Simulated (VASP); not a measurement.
Here is a VASP 6.6.1 calculation.

INCAR

```
PREC = Accurate ; ENCUT = 600
EDIFF = 1E-6 ; ISMEAR = 0
SIGMA = 0.1 ; LREAL = False
LASPH = True ; NELM = 100
ALGO = Normal ; ISIF = 4
LWAVE = False ; LCHARG = False
GGA = PE ; IBRION = 2
NSW = 50 ; EDIFFG = -0.01
```

Contents of KPOINTS:

```
regular mesh
0
Gamma
  8 8 8
```

POSCAR

```
TeO4
1.0
    2.7385142751     -2.7040087427      0.0029273483
    2.7385142751      2.7040087427      0.0029273483
   -1.0074535490      0.0000000000      4.7255238757
Te O
1 4
Direct
    0.0000000000      0.0000000000      0.0000000000
    0.1017381831      0.1017381831      0.4386762872
    0.8982618169      0.8982618169      0.5613237128
    0.5000000000      0.0000000000      0.0000000000
    0.0000000000      0.5000000000      0.0000000000
```

Potentials or basis: VASP PAW PBE potentials, release 64 (Te, O).

The run is started by

```console
$ cat potpaw_PBE.64/Te/POTCAR potpaw_PBE.64/O/POTCAR > POTCAR
$ mpirun -np 1 vasp_std > vasp.out
```

Task: What does it give for the band gap on the k mesh?

Result: Zero (bands 15 and 16 overlap by 0.73 eV).

The path:
```tsv
step	energy change (eV)	largest force (eV/Å)	pressure (GPa)	volume (Å³)
1	0.0000	0.9141	3.48	70.00
2	0.0251	1.1875	-1.59	70.00
3	-0.0177	0.0788	1.43	70.00
4	-0.0177	0.0692	1.47	70.00
5	-0.0192	0.0546	1.19	70.00
6	-0.0193	0.0533	1.16	70.00
7	-0.0196	0.0252	1.11	70.00
8	-0.0199	0.0395	1.02	70.00
9	-0.0201	0.0075	1.03	70.00
```

Caveat: spin-orbit coupling is left out, which moves the levels of the heavy elements.

The PBE cell relaxation behind this (5 atoms in its input) took 6.2 min of wall time on one MPI rank of Intel Xeon 6975P-C (Granite Rapids). The host was shared, so the time is rough.
